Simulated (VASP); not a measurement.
# TaN in VASP: notebook

Runs on TaN. Level: PBEsol. Tasks: electric field gradients.

Program: VASP 6.6.1. These are calculated values, not measurements. Logs are shortened: lines on timing, memory, paths and dates and some standing lists are left out, and cuts for length are marked.

## (1) The cell of the first run

Symmetry: P-6m2, No. 187, hexagonal system. The conventional cell has a = 2.938 Å, b = 2.938 Å, c = 2.912 Å, α = 90.00°, β = 90.00°, γ = 120.00°. Within 3.0 Å of Ta (site symmetry -6m2) lie 6 N at 2.24 Å and 8 Ta at 2.91 to 2.94 Å. Within 3.0 Å of N (site symmetry -6m2) lie 6 Ta at 2.24 Å and 8 N at 2.91 to 2.94 Å.

## (2) Electric field gradients, PBEsol (zz strain of +1 %)

The input, INCAR:

```
SYSTEM = TaN
  PREC = Accurate
  ENCUT = 520
  EDIFF = 1E-8
  ISMEAR = -1
  SIGMA = 0.02
  LREAL = .FALSE.
  LASPH = .TRUE.
  NELM = 120
  ALGO = Normal
  ISIF = 2
  LWAVE = .FALSE.
  LCHARG = .FALSE.
  GGA = PS
  LEFG = .TRUE.
  NBANDS = 15
  GGA_COMPAT = .FALSE.
```

The input, KPOINTS:

```
Automatic mesh
0
G
  12 12 10
  0 0 0
```

The input, POSCAR:

```
TaN
1.0
    2.9379988584      0.0000000000      0.0000000000
   -1.4689994292      2.5443816477      0.0000000000
    0.0000000000      0.0000000000      2.9118300000
Ta N
1 1
Direct
    0.3333333333      0.6666666667      0.5000000000
    0.0000000000      0.0000000000      0.0000000000
```

Potentials or basis: VASP PAW PBE potentials, release 64 (Ta_pv, N).

Command:

```sh
cat potpaw_PBE.64/Ta_pv/POTCAR potpaw_PBE.64/N/POTCAR > POTCAR
mpirun -np 1 vasp_std > vasp.out
```

OUTCAR:

```text
SYSTEM = TaN
   PREC = Accurate
   ENCUT = 520
   EDIFF = 1E-8
   ISMEAR = -1
   LREAL = .FALSE.
   LASPH = .TRUE.
   NELM = 120
   ISIF = 2
   GGA = PS

 ion  position               nearest neighbor table
   1  0.333  0.667  0.500-   2 2.24   2 2.24   2 2.24   2 2.24   2 2.24   2 2.24
   2  0.000  0.000  0.000-   1 2.24   1 2.24   1 2.24   1 2.24   1 2.24   1 2.24

  LATTYP: Found a hexagonal cell.
 ALAT       =     2.9379988584
 C/A-ratio  =     0.9910929651

  Lattice vectors:

 A1 = (   2.9379988584,   0.0000000000,   0.0000000000)
 A2 = (  -1.4689994292,   2.5443816477,   0.0000000000)
 A3 = (   0.0000000000,   0.0000000000,   2.9118300000)

Analysis of symmetry for initial positions (statically):
=====================================================================
 Subroutine PRICEL returns:
 Original cell was already a primitive cell.

 Routine SETGRP: Setting up the symmetry group for a
 hexagonal supercell.

 Subroutine GETGRP returns: Found 12 space group operations
 (whereof 12 operations were pure point group operations)
 out of a pool of 24 trial point group operations.

The static configuration has the point symmetry D_3h.

Analysis of symmetry for dynamics (positions and initial velocities):
=====================================================================
 Subroutine PRICEL returns:
 Original cell was already a primitive cell.

 Routine SETGRP: Setting up the symmetry group for a
 hexagonal supercell.

 Subroutine GETGRP returns: Found 12 space group operations
 (whereof 12 operations were pure point group operations)
 out of a pool of 24 trial point group operations.

The dynamic configuration has the point symmetry D_3h.

 Subroutine INISYM returns: Found 12 space group operations
 (whereof 12 operations are pure point group operations),
 and found     1 'primitive' translations

----------------------------------------------------------------------------------------

                                     Primitive cell

  volume of cell :      21.7671

  direct lattice vectors                    reciprocal lattice vectors
     2.937998858  0.000000000  0.000000000     0.340367729  0.196511400  0.000000000
    -1.468999429  2.544381648  0.000000000     0.000000000  0.393022800  0.000000000
     0.000000000  0.000000000  2.911830000     0.000000000  0.000000000  0.343426642

  length of vectors
     2.937998858  2.937998858  2.911830000     0.393022800  0.393022800  0.343426642

  position of ions in fractional coordinates (direct lattice)
     0.333333333  0.666666667  0.500000000
     0.000000000  0.000000000  0.000000000

  ion indices of the primitive-cell ions
   primitive index   ion index
                 1           1
                 2           2

----------------------------------------------------------------------------------------

 KPOINTS: Automatic mesh

Automatic generation of k-mesh.
 Grid dimensions read from file:
 generate k-points for:   12   12   10

 Generating k-lattice:

  Cartesian coordinates                     Fractional coordinates (reciprocal lattice)
     0.028363977  0.016375950  0.000000000     0.083333333 -0.000000000  0.000000000
     0.000000000  0.032751900  0.000000000     0.000000000  0.083333333  0.000000000
     0.000000000  0.000000000  0.034342664     0.000000000  0.000000000  0.100000000

  Length of vectors
     0.032751900  0.032751900  0.034342664

  Shift w.r.t. Gamma in fractional coordinates (k-lattice)
     0.000000000  0.000000000  0.000000000

 Subroutine IBZKPT returns following result:
 ===========================================

 Found    114 irreducible k-points:

 Following reciprocal coordinates:
            Coordinates               Weight
  0.000000  0.000000  0.000000      1.000000
  0.083333  0.000000  0.000000      6.000000
  0.166667  0.000000  0.000000      6.000000
  0.250000  0.000000  0.000000      6.000000
  0.333333  0.000000  0.000000      6.000000
  0.416667  0.000000  0.000000      6.000000
[... 16 lines left out ...]
  0.250000  0.000000  0.100000     12.000000
  0.333333  0.000000  0.100000     12.000000
 [... further k-points ...]
   k-points           NKPTS =    114   k-points in BZ     NKDIM =    114   number of bands    NBANDS=     15
   number of dos      NEDOS =    301   number of ions     NIONS =      2
   total plane-waves  NPLWV =  13824
   dimension x,y,z NGX =    24 NGY =   24 NGZ =   24
   dimension x,y,z NGXF=    48 NGYF=   48 NGZF=   48
   ions per type =               1   1
   NGX,Y,Z   is equivalent  to a cutoff of  13.58, 13.58, 13.70 a.u.
   NGXF,Y,Z  is equivalent  to a cutoff of  27.16, 27.16, 27.40 a.u.
 SYSTEM =  TaN
   PREC   = accura    normal or accurate (medium, high low for compatibility)
   ISTART =      0    job   : 0-new  1-cont  2-samecut
   ICHARG =      2    charge: 1-file 2-atom 10-const
   ISPIN  =      1    spin polarized calculation?
   LNONCOLLINEAR =      F non collinear calculations
   LSORBIT =      F    spin-orbit coupling
   LASPH  =      T    aspherical Exc in radial PAW
   ENCUT  =  520.0 eV  38.22 Ry    6.18 a.u.   5.46  5.46  5.41*2*pi/ulx,y,z
   NELM   =    120;   NELMIN=  2; NELMDL= -5     # of ELM steps
   EDIFF  = 0.1E-07   stopping-criterion for ELM
   LREAL  =      F    real-space projection
   EDIFFG = 0.1E-06   stopping-criterion for IOM
   NSW    =      0    number of steps for IOM
   IBRION =     -1    ionic relax: 0-MD 1-quasi-New 2-CG
   NFREE  =      0    steps in history (QN), initial steepest desc. (CG)
   ISIF   =      2    stress and relaxation
   ISYM   =      2    0-nonsym 1-usesym 2-fastsym
   POTIM  = 0.5000    time-step for ionic-motion
   TEBEG  =    0.0;   TEEND  =   0.0 temperature during run
   PSTRESS=    0.0 pullay stress
   NELECT =      16.0000    total number of electrons
   NUPDOWN=      -1.0000    fix difference up-down
   EMIN   =  10.00;   EMAX   =-10.00  energy-range for DOS
   EFERMI =   0.00;   METHOD = LEGACY
   ISMEAR =    -1;   SIGMA  =   0.02  broadening in eV -4-tet -1-fermi 0-gaus
   EFERMI_NEDOS =   21; number of points for ismear=-14 and -15
   IALGO  =     38    algorithm
   IMIX   =      4    mixing-type and parameters
     AMIX     =   0.40;   BMIX     =  1.00
     AMIX_MAG =   1.60;   BMIX_MAG =  1.00
  volume/ion in A,a.u.               =      10.88        73.45
  Fermi-wavevector in a.u.,A,eV,Ry     =   1.477457  2.791989 29.699876  2.182879
  Thomas-Fermi vector in A             =   2.591859
   LORBIT       =      0    0 simple, 1 ext, 2 COOP (PROOUT), +10 PAW based schemes
   GGA     = PS    functional components
   LHFCALC =     F    Hartree Fock is set to
   AEXX    =    0.0000 exact exchange contribution
   IVDW    =     0    specifies the selected vdW correction
   LEPSILON=     F    determine dielectric tensor
   LRPA    =     F    only Hartree local field effects (RPA)
 non-spin polarized calculation
  energy-cutoff  :      520.00
  volume of cell :       21.77
 maximum number of plane-waves:       611
 NGX is ok and might be reduce to    24

 number of electron      16.0000002 magnetization

 Free energy of the ion-electron system (eV)
  ---------------------------------------------------
  ext. energy  EPLUGINS =         0.00000000
  ---------------------------------------------------
  free energy    TOTEN  =       -23.79229608 eV

  energy without entropy =      -23.79220009  energy(sigma->0) =      -23.79224809

 E-fermi :   8.0816     XC(G=0): -13.4526

 val. band max:        7.9687076281   @ k =   0.0000   0.0000   0.4000
 cond. band min:       8.1180396517   @ k =   0.0833   0.0000   0.5000
 fundamental gap:      0.1493320236
 Fermi energy:         8.0815554881

 k-point     1 :       0.0000    0.0000    0.0000
  band No.  band energies     occupation
      1     -26.8495      2.00000
      2     -26.5504      2.00000
      3     -26.5504      2.00000
      4      -9.6624      2.00000
      5       3.5462      2.00000
      6       3.5462      2.00000
      7       3.7773      2.00000
      8       5.0290      2.00000
      9      10.2072      0.00000
     10      11.4827      0.00000
     11      11.4827      0.00000
     12      11.8888      0.00000
     13      11.8888      0.00000
     14      20.9129      0.00000
[... 401 lines left out ...]
      2     -26.8186      2.00000
      3     -26.7180      2.00000
      4      -7.9167      2.00000
      5       0.4952      2.00000
      6       2.9418      2.00000
      7       4.4240      2.00000
      8       5.2888      2.00000
      9      10.5963      0.00000
     10      10.9085      0.00000
     11      12.4341      0.00000
     12      12.9255      0.00000
     13      14.9718      0.00000
     14      20.9750      0.00000
     15      21.3554      0.00000

 [... further k-points ...]

------------------------ aborting loop because EDIFF is reached ----------------------------------------

  FORCE on cell =-STRESS in cart. coord.  units (eV):
  Direction    XX          YY          ZZ          XY          YZ          ZX
  --------------------------------------------------------------------------------------
  -------------------------------------------------------------------------------------
  Total       -0.7415791     -0.7415791     -1.6539068      0.0000000     -0.0000000      0.0000000
  in kB      -54.5843568    -54.5843568   -121.7367570      0.0000000     -0.0000000      0.0000000
  external PRESSURE =     -76.9684902 kB  Pullay stress =       0.0000000 kB

 VOLUME and BASIS-vectors are now :
 -----------------------------------------------------------------------------
  energy-cutoff  :      520.00
  volume of cell :       21.77
      direct lattice vectors                 reciprocal lattice vectors
     2.937998858  0.000000000  0.000000000     0.340367729  0.196511400  0.000000000
    -1.468999429  2.544381648  0.000000000     0.000000000  0.393022800  0.000000000
     0.000000000  0.000000000  2.911830000     0.000000000  0.000000000  0.343426642

 POSITION                                       TOTAL-FORCE (eV/Angst)
 -----------------------------------------------------------------------------------
     -0.00000      1.69625      1.45592        -0.000000      0.000000      0.000000
      0.00000      0.00000      0.00000         0.000000      0.000000      0.000000
 -----------------------------------------------------------------------------------
    total drift:                                0.000000     -0.000000     -0.000000

  FREE ENERGIE OF THE ION-ELECTRON SYSTEM (eV)
  ---------------------------------------------------
  free  energy   TOTEN  =       -23.7922960825 eV

  energy  without entropy=      -23.7922000937  energy(sigma->0) =      -23.79224809

 Electric field gradients (V/A^2)
---------------------------------------------------------------------
 ion       V_xx      V_yy      V_zz      V_xy      V_xz      V_yz
---------------------------------------------------------------------
   1     -13.546   -13.545    27.091     0.000     0.000     0.000
   2      -1.134    -1.133     2.266     0.001    -0.000     0.000
---------------------------------------------------------------------

 Electric field gradients after diagonalization (V/A^2)
 (convention: |V_zz| > |V_xx| > |V_yy|)
----------------------------------------------------------------------
 ion       V_xx      V_yy      V_zz     asymmetry (V_yy - V_xx)/ V_zz
----------------------------------------------------------------------
   1     -13.546   -13.545    27.091       0.000
   2      -1.134    -1.132     2.266       0.001
----------------------------------------------------------------------

           NMR quadrupolar parameters

 Cq : quadrupolar parameter    Cq=e*Q*V_zz/h
 eta: asymmetry parameters     (V_yy - V_xx)/ V_zz
 Q  : nuclear electric quadrupole moment in mb (millibarn)
----------------------------------------------------------------------
 ion       Cq(MHz)       eta       Q (mb)
----------------------------------------------------------------------
   1       0.066       0.000       1.000
   2       0.005       0.001       1.000
----------------------------------------------------------------------
```

Run time: 24 s. Hardware: 1 thread of Intel Xeon 8481C, shared host; peak memory 0.17 GiB.

Results:

* Free energy: -23.7923 eV
* Pressure: -7.7 GPa
* Band gap on the k mesh: zero (bands 8 and 9 overlap by 0.48 eV)
* Largest electric field gradient by atom: Ta +27.1; N +2.3 V/Å²

Stress tensor (GPa, compression positive):
```
 -5.46   0.00   0.00
  0.00  -5.46   0.00
  0.00   0.00 -12.17
```

Electric field gradients, principal values (V/Å²):
```csv
atom,least,middle,greatest (by size)
1 Ta,-13.545,-13.546,27.091
2 N,-1.132,-1.134,2.266
```

Caveat: the cell differs from its parent crystal (zz strain of +1 %); the stress differs along the axes, from -12 to -5 GPa; without QUAD_EFG the Cq values of the log hold for a quadrupole moment of 1 mb, not for the nuclei; the PAW data sets were made with another functional, which shifts forces and pressure a little; spin-orbit coupling is left out, which moves the levels of the heavy elements.

(Continued in part 2 of 3.)

The gap in the log of VASP goes by the Fermi energy; the results here count the filled bands.